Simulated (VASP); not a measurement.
# HfH2: single point with LDA

The system is HfH2.

```
Hf H
1.0
    -1.78801    1.78801    2.06260
     1.78801   -1.78801    2.06260
     1.78801    1.78801   -2.06260
Hf H
1 2
Direct
  0.00000 0.00000 0.00000
  0.75000 0.25000 0.50000
  0.25000 0.75000 0.50000
```

This cell differs from its parent crystal: ratio of the length along z to the lengths across it x 0.92, volume and fractional coordinates fixed.

```
Program             : VASP 6.6.1
Task                : single point
Functional          : LDA
Potentials or basis : VASP PAW LDA potentials, release 64 (Hf_pv, H)
Cutoff              : 520 eV
k mesh              : 22 × 22 × 22
Occupations         : gaussian, width 0.15 eV
Spin                : no spin polarisation
```

```
Pressure               : -9.6 GPa
Band gap on the k mesh : zero (bands 6 and 7 overlap by 1.22 eV)
```

Stress tensor (GPa, compression positive):
```
-11.65   0.00   0.00
  0.00 -11.65   0.00
  0.00   0.00  -5.46
```

Levels at points of the mesh, in eV from the Fermi level:
| k point | band 4 | band 5 | band 6 | band 7 | band 8 | band 9 |
| --- | --- | --- | --- | --- | --- | --- |
| (0.00, 0.00, 0.00) | -11.13 | -0.76 | -0.41 | -0.41 | 0.82 | 1.29 |
| (0.50, 0.00, 0.00) | -8.18 | -4.99 | -1.14 | 1.14 | 3.34 | 4.67 |
| (0.50, 0.50, 0.00) | -5.99 | -5.87 | -4.12 | 3.43 | 3.51 | 5.41 |
| (0.50, 0.50, 0.50) | -7.90 | -3.57 | -3.41 | 4.62 | 4.62 | 4.62 |

It took 65 s on 1 thread of Intel(R) Xeon(R) 6975P-C (Granite Rapids), with other jobs on the host, peak memory 0.38 GiB.

Caveat: the stress differs along the axes, from -12 to -5 GPa; spin-orbit coupling is left out, which moves the levels of the heavy elements.
